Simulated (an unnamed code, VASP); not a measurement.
## One calculation of MgI2, two programs

```
CELL_PARAMETERS angstrom
4.15664 0.00000 0.00000
-2.07832 3.59975 0.00000
0.00000 0.00000 6.87561
ATOMIC_POSITIONS crystal
Mg 0.00000 0.00000 0.00000
I 0.33333 0.66667 0.24257
I 0.66667 0.33333 0.75743
```

Alike in both runs: task single point; functional PBE; k mesh 6 × 6 × 4; no spin polarisation.

```csv
,VASP,unnamed code
version,VASP 6.6.1,unnamed code
potentials or method,"VASP PAW PBE potentials, release 64 (Mg, I)","plane waves, PAW"
plane-wave cutoff (eV),520,420
occupations,"gaussian, width 0.01 eV",fixed
valence electrons in the cell,16,44
```

```tsv
	VASP	unnamed code	unnamed code less VASP
gap on the k mesh at the Fermi level (eV)	3.51	3.53	+0.019
pressure (GPa)	1.1	1.1	+0.06
traceless stress, the component that is largest in VASP (GPa)	0.14	0.13	-0.006
rms of the force components (eV/Å)	0.000	0.005	+0.0048
```

Atom by atom the forces differ by 0.005 eV/Å (rms over components). VASP's potentials hold 16 valence electrons a cell and the unnamed code's 44, so a difference there can come from the potentials and not from the codes.

Neither program's run includes spin-orbit coupling.

Time and hardware:

- unnamed code: 2.3 s of wall time on 4 threads of an Arm Neoverse N1, started by `dft run input.yaml --threads 4 --pin off --max-ram 3686MiB --backend cpu --events-out ev --progress --plain --runs-dir out`.

Each time is that of a single run on a shared host, so it is rough. A run may also have computed things that aren't shown. The unnamed code was a development build. These times show the scale of the cost.
